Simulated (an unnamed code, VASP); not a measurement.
**As: VASP beside the unnamed code**

```
As
1.0
     3.57134    0.00000    0.00000
    -1.78567    3.09287    0.00000
     0.00000    0.00000   20.29528
As
4
Direct
  0.33333 0.66667 0.29059
  0.66667 0.33333 0.22173
  0.00000 0.33333 0.51664
  0.66667 0.66667 0.44777
```

Alike in both runs: task single point; functional PBE; dispersion D3(BJ); k mesh 9 × 9 × 1; occupations gaussian, width 0.05 eV; no spin polarisation.

|  | VASP | unnamed code |
| --- | --- | --- |
| version | VASP 6.6.1 | unnamed code |
| potentials or method | VASP PAW PBE potentials, release 64 (As_d) | scalar-relativistic, plane waves, PAW |
| plane-wave cutoff (eV) | 400 | 420 |
| valence electrons in the cell | 60 | 60 |

The unnamed code gave:

| Item | Value |
| --- | --- |
| gap on the k mesh at the Fermi level (eV) | 0.83 |
| least direct gap on the mesh (eV) | 1.41 |
| rms of the force components (eV/Å) | 0.052 |

Task: Which values does VASP return?

Result: gap on the k mesh at the Fermi level (eV): 0.82; least direct gap on the mesh (eV): 1.40; rms of the force components (eV/Å): 0.049.

Atom by atom the forces differ by 0.013 eV/Å (rms over components).

Run times:

- unnamed code: 18 s of wall time on 1 thread of an Intel Xeon 6975P-C (Granite Rapids), started by `dft run input.yaml --threads 1 --pin off --max-ram 3072MiB --backend cpu --events-out ev --progress --plain --runs-dir out`.

Each time is that of a single run on a host shared with other jobs, which can slow it. A time includes anything else that the run computed. The unnamed code was a development build.
